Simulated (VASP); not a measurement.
# Al3C in VASP: single point with PBE

Aim: the single point of Al3C with PBE.

Program: VASP 6.6.1. These are calculated values, not measurements. Logs are shortened: lines on timing, memory, paths and dates and some standing lists are left out, and cuts for length are marked.

**1. The cell of the first run**

The cell holds a slab with vacuum, 4 atoms: a = 2.857 Å, b = 2.857 Å, c = 20.101 Å, α = 90.00°, β = 90.00°, γ = 120.00°.

**2. Single point, PBE**

Contents of INCAR:

```
SYSTEM = Al3C
PREC     = Accurate       ! precision mode
ENCUT    = 520            ! plane-wave cutoff, eV
EDIFF    = 1E-6           ! SCF threshold, eV
ISMEAR   = 0              ! smearing method
SIGMA    = 0.1            ! smearing width, eV
LREAL    = .False.        ! projectors in reciprocal space
LASPH    = .True.         ! aspherical terms in the spheres
NELM     = 120            ! most SCF steps
ALGO     = Normal         ! electronic algorithm
ISIF     = 2              ! what is computed and relaxed
LWAVE    = .False.        ! write WAVECAR
LCHARG   = .False.        ! write CHGCAR
LDIPOL   = .True.       
IDIPOL   = 3            
DIPOL    = 0.5 0.5 0.359
GGA      = PE             ! functional
NBANDS   = 14             ! bands
GGA_COMPAT= .False.      
NELMDL   = -8
```

Contents of KPOINTS:

```
regular mesh
0
Gamma
  9 9 1
  0 0 0
```

Contents of POSCAR:

```
Al3C
1.0
    2.8567582919      0.0000000000      0.0000000000
   -1.4283791460      2.4740252533      0.0000000000
    0.0000000000      0.0000000000     20.1013781961
Al C
3 1
Direct
    0.6666666667      0.3333333333      0.1989913309
    0.3333333333      0.6666666667      0.3134471576
    0.0000000000      0.0000000000      0.4278999237
    0.1666666667      0.6666666667      0.4975829598
```

Potentials or basis: VASP PAW PBE potentials, release 64 (Al, C).

The run is started by

```console
$ cat potpaw_PBE.64/Al/POTCAR potpaw_PBE.64/C/POTCAR > POTCAR
$ mpirun -np 1 vasp_std > vasp.out
```

OUTCAR:

```text
SYSTEM = Al3C
   PREC = Accurate
   ENCUT = 520
   EDIFF = 1E-6
   ISMEAR = 0
   LREAL = .False.
   LASPH = .True.
   NELM = 120
   ISIF = 2
   GGA = PE
   NELMDL = -8

 ion  position               nearest neighbor table
   1  0.667  0.333  0.199-   2 2.83   2 2.83   2 2.83
   2  0.333  0.667  0.313-   3 2.83   3 2.83   3 2.83   1 2.83   1 2.83   1 2.83
   3  0.000  0.000  0.428-   4 1.88   4 2.22   4 2.50   2 2.83   2 2.83   2 2.83
   4  0.167  0.667  0.498-   3 1.88   3 2.22   3 2.50

  LATTYP: Found a hexagonal cell.
 ALAT       =     2.8567582919
 C/A-ratio  =     7.0364294568

  Lattice vectors:

 A1 = (   2.8567582919,   0.0000000000,   0.0000000000)
 A2 = (  -1.4283791460,   2.4740252533,   0.0000000000)
 A3 = (   0.0000000000,   0.0000000000,  20.1013781961)

Analysis of symmetry for initial positions (statically):
=====================================================================
 Subroutine PRICEL returns:
 Original cell was already a primitive cell.

 Routine SETGRP: Setting up the symmetry group for a
 hexagonal supercell.

 Subroutine GETGRP returns: Found  1 space group operations
 (whereof  1 operations were pure point group operations)
 out of a pool of 24 trial point group operations.

The static configuration has the point symmetry C_1 .

Analysis of symmetry for dynamics (positions and initial velocities):
=====================================================================
 Subroutine PRICEL returns:
 Original cell was already a primitive cell.

 Routine SETGRP: Setting up the symmetry group for a
 hexagonal supercell.

 Subroutine GETGRP returns: Found  1 space group operations
 (whereof  1 operations were pure point group operations)
 out of a pool of 24 trial point group operations.

The dynamic configuration has the point symmetry C_1 .

 Subroutine INISYM returns: Found  1 space group operations
 (whereof  1 operations are pure point group operations),
 and found     1 'primitive' translations

----------------------------------------------------------------------------------------

                                     Primitive cell

  volume of cell :     142.0704

  direct lattice vectors                    reciprocal lattice vectors
     2.856758292  0.000000000  0.000000000     0.350047116  0.202099796  0.000000000
    -1.428379146  2.474025253  0.000000000     0.000000000  0.404199593  0.000000000
     0.000000000  0.000000000 20.101378196     0.000000000  0.000000000  0.049747833

  length of vectors
     2.856758292  2.856758292 20.101378196     0.404199593  0.404199593  0.049747833

  position of ions in fractional coordinates (direct lattice)
     0.666666667  0.333333333  0.198991331
     0.333333333  0.666666667  0.313447158
     0.000000000  0.000000000  0.427899924
     0.166666667  0.666666667  0.497582960

  ion indices of the primitive-cell ions
   primitive index   ion index
                 1           1
                 2           2
                 3           3
                 4           4

----------------------------------------------------------------------------------------

 KPOINTS: regular mesh

Automatic generation of k-mesh.
 Grid dimensions read from file:
 generate k-points for:    9    9    1

 Generating k-lattice:

  Cartesian coordinates                     Fractional coordinates (reciprocal lattice)
     0.038894124  0.022455533  0.000000000     0.111111111  0.000000000  0.000000000
     0.000000000  0.044911066  0.000000000     0.000000000  0.111111111  0.000000000
     0.000000000  0.000000000  0.049747833     0.000000000  0.000000000  1.000000000

  Length of vectors
     0.044911066  0.044911066  0.049747833

  Shift w.r.t. Gamma in fractional coordinates (k-lattice)
     0.000000000  0.000000000  0.000000000

 Subroutine IBZKPT returns following result:
 ===========================================

 Found     41 irreducible k-points:

 Following reciprocal coordinates:
            Coordinates               Weight
  0.000000  0.000000  0.000000      1.000000
  0.111111  0.000000  0.000000      2.000000
  0.000000  0.111111  0.000000      2.000000
 -0.111111  0.111111  0.000000      2.000000
  0.222222  0.000000  0.000000      2.000000
  0.000000  0.222222  0.000000      2.000000
[... 16 lines left out ...]
  0.333333  0.111111  0.000000      2.000000
 -0.111111  0.444444  0.000000      2.000000
 [... further k-points ...]
   k-points           NKPTS =     41   k-points in BZ     NKDIM =     41   number of bands    NBANDS=     14
   number of dos      NEDOS =    301   number of ions     NIONS =      4
   total plane-waves  NPLWV =  86400
   dimension x,y,z NGX =    24 NGY =   24 NGZ =  150
   dimension x,y,z NGXF=    48 NGYF=   48 NGZF=  300
   ions per type =               3   1
   NGX,Y,Z   is equivalent  to a cutoff of  13.97, 13.97, 12.41 a.u.
   NGXF,Y,Z  is equivalent  to a cutoff of  27.93, 27.93, 24.81 a.u.
 SYSTEM =  Al3C
   PREC   = accura    normal or accurate (medium, high low for compatibility)
   ISTART =      0    job   : 0-new  1-cont  2-samecut
   ICHARG =      2    charge: 1-file 2-atom 10-const
   ISPIN  =      1    spin polarized calculation?
   LNONCOLLINEAR =      F non collinear calculations
   LSORBIT =      F    spin-orbit coupling
   LASPH  =      T    aspherical Exc in radial PAW
   ENCUT  =  520.0 eV  38.22 Ry    6.18 a.u.   5.31  5.31 37.38*2*pi/ulx,y,z
   NELM   =    120;   NELMIN=  2; NELMDL= -8     # of ELM steps
   EDIFF  = 0.1E-05   stopping-criterion for ELM
   LREAL  =      F    real-space projection
   EDIFFG = 0.1E-04   stopping-criterion for IOM
   NSW    =      0    number of steps for IOM
   IBRION =     -1    ionic relax: 0-MD 1-quasi-New 2-CG
   NFREE  =      0    steps in history (QN), initial steepest desc. (CG)
   ISIF   =      2    stress and relaxation
   ISYM   =      2    0-nonsym 1-usesym 2-fastsym
   POTIM  = 0.5000    time-step for ionic-motion
   TEBEG  =    0.0;   TEEND  =   0.0 temperature during run
   PSTRESS=    0.0 pullay stress
   NELECT =      13.0000    total number of electrons
   NUPDOWN=      -1.0000    fix difference up-down
   EMIN   =  10.00;   EMAX   =-10.00  energy-range for DOS
   EFERMI =   0.00;   METHOD = LEGACY
   ISMEAR =     0;   SIGMA  =   0.10  broadening in eV -4-tet -1-fermi 0-gaus
   EFERMI_NEDOS =   21; number of points for ismear=-14 and -15
   IALGO  =     38    algorithm
   IMIX   =      4    mixing-type and parameters
     AMIX     =   0.40;   BMIX     =  1.00
     AMIX_MAG =   1.60;   BMIX_MAG =  1.00
  volume/ion in A,a.u.               =      35.52       239.68
  Fermi-wavevector in a.u.,A,eV,Ry     =   0.737714  1.394078  7.404593  0.544222
  Thomas-Fermi vector in A             =   1.831462
   LORBIT       =      0    0 simple, 1 ext, 2 COOP (PROOUT), +10 PAW based schemes
   GGA     = PE    functional components
   LHFCALC =     F    Hartree Fock is set to
   AEXX    =    0.0000 exact exchange contribution
   IVDW    =     0    specifies the selected vdW correction
   LEPSILON=     F    determine dielectric tensor
   LRPA    =     F    only Hartree local field effects (RPA)
 non-spin polarized calculation
 Gauss-broadening in eV      SIGMA  =   0.10
  energy-cutoff  :      520.00
  volume of cell :      142.07
 maximum number of plane-waves:      3849
 NGX is ok and might be reduce to    24

 number of electron      13.0000000 magnetization

 dipolmoment           0.000000      0.000000      0.117798 electrons x Angstroem

 Free energy of the ion-electron system (eV)
  ---------------------------------------------------
  ext. energy  EPLUGINS =         0.00000000
  ---------------------------------------------------
  free energy    TOTEN  =       -15.68577608 eV

  energy without entropy =      -15.66786402  energy(sigma->0) =      -15.67682005

 E-fermi :  -0.2672     XC(G=0):  -4.9941

 val. band max:       -0.2751127397   @ k =  -0.4444   0.2222   0.0000
 cond. band min:      -0.2646447553   @ k =  -0.1111  -0.4444   0.0000
 fundamental gap:      0.0104679845
 Fermi energy:        -0.2671836271

 k-point     1 :       0.0000    0.0000    0.0000
  band No.  band energies     occupation
      1     -12.9170      2.00000
      2     -10.6348      2.00000
      3      -8.3842      2.00000
      4      -5.3473      2.00000
      5      -2.5737      2.00000
      6       0.3931      0.00000
      7       1.8257      0.00000
      8       2.4596      0.00000
      9       3.1990      0.00000
     10       4.7365      0.00000
     11       6.1089      0.00000
     12       7.0219      0.00000
     13       8.0889      0.00000
     14       9.2519      0.00000

 k-point     2 :       0.1111    0.0000    0.0000
  band No.  band energies     occupation
      1     -12.6768      2.00000
      2     -10.3449      2.00000
      3      -8.1039      2.00000
      4      -5.0776      2.00000
      5      -2.3400      2.00000
      6       0.5180      0.00000
      7       1.5027      0.00000
      8       1.7365      0.00000
      9       3.4791      0.00000
     10       4.9984      0.00000
     11       6.3860      0.00000
     12       7.0180      0.00000
     13       7.5265      0.00000
     14       8.3034      0.00000

 k-point     3 :       0.0000    0.1111    0.0000
  band No.  band energies     occupation
      1     -12.6757      2.00000
      2     -10.3448      2.00000
      3      -8.1034      2.00000
      4      -5.0766      2.00000
      5      -2.3429      2.00000
      6       0.5037      0.00000
      7       1.1705      0.00000
      8       2.1375      0.00000
      9       3.4718      0.00000
     10       4.9983      0.00000
     11       6.3854      0.00000
     12       7.0747      0.00000
     13       7.4197      0.00000
     14       8.3379      0.00000
[... 324 lines left out ...]
 k-point    23 :       0.3333    0.1111    0.0000
  band No.  band energies     occupation
      1     -10.2187      2.00000
      2      -6.9380      2.00000
      3      -5.0050      2.00000
      4      -3.7317      2.00000
      5      -2.2386      2.00000
      6      -1.4270      2.00000
      7      -0.3452      1.73005
      8      -0.0296      0.00078
      9       0.5319      0.00000
     10       2.9137      0.00000
     11       3.4036      0.00000
     12       3.8691      0.00000
     13       5.2876      0.00000
     14       6.5274      0.00000

 k-point    24 :      -0.1111    0.4444    0.0000
  band No.  band energies     occupation
      1     -10.1894      2.00000
      2      -6.9326      2.00000
      3      -4.9743      2.00000
      4      -3.9218      2.00000
      5      -2.3160      2.00000
      6      -1.5101      2.00000
      7      -0.1770      0.20205
      8      -0.0056      0.00022
      9       0.7233      0.00000
     10       2.9905      0.00000
     11       3.2071      0.00000
     12       3.9892      0.00000
     13       5.2017      0.00000
     14       6.6464      0.00000

 [... further k-points ...]

------------------------ aborting loop because EDIFF is reached ----------------------------------------

 vacuum level on the upper side and lower side of the slab       (xc-potential included)         1.456        -1.476

  FORCE on cell =-STRESS in cart. coord.  units (eV):
  Direction    XX          YY          ZZ          XY          YZ          ZX
  --------------------------------------------------------------------------------------
  -------------------------------------------------------------------------------------
  Total       -0.3119577     -0.2686266      0.7587210     -1.4932308     -1.6508488      1.9882951
  in kB       -3.5180568     -3.0293971      8.5563631    -16.8396891    -18.6172029     22.4227031
  external PRESSURE =       0.6696364 kB  Pullay stress =       0.0000000 kB

 VOLUME and BASIS-vectors are now :
 -----------------------------------------------------------------------------
  energy-cutoff  :      520.00
  volume of cell :      142.07
      direct lattice vectors                 reciprocal lattice vectors
     2.856758292  0.000000000  0.000000000     0.350047116  0.202099796  0.000000000
    -1.428379146  2.474025253  0.000000000     0.000000000  0.404199593  0.000000000
     0.000000000  0.000000000 20.101378196     0.000000000  0.000000000  0.049747833

 POSITION                                       TOTAL-FORCE (eV/Angst)
 -----------------------------------------------------------------------------------
      1.42838      0.82468      4.00000         0.002771      0.003457     -0.175203
     -0.00000      1.64935      6.30072         0.022718     -0.001659      0.038535
      0.00000      0.00000      8.60138        -1.491367      1.168149      0.108748
     -0.47613      1.64935     10.00210         1.465878     -1.169947      0.027920
 -----------------------------------------------------------------------------------
    total drift:                                0.000016      0.000011     -0.000195

  FREE ENERGIE OF THE ION-ELECTRON SYSTEM (eV)
  ---------------------------------------------------
  free  energy   TOTEN  =       -15.6857760806 eV

  energy  without entropy=      -15.6678640176  energy(sigma->0) =      -15.67682005

 vacuum level on the upper side and lower side of the slab         6.671         3.655
```

Run time: 3.1 min. Hardware: 1 thread of Intel Xeon (Emerald Rapids), shared host; peak memory 0.3 GiB.

Results:

```yaml
Free_energy: -15.6858 eV
Largest_force: 1.898 eV/Å
Band_gap_on_the_k_mesh: zero (an odd number of electrons rules out a gap without spin polarisation)
```

Forces in eV/Å, atoms in the order of the input:
```
Al   0.003  0.003 -0.175
Al   0.023 -0.002  0.039
Al  -1.491  1.168  0.109
C    1.466 -1.170  0.028
```
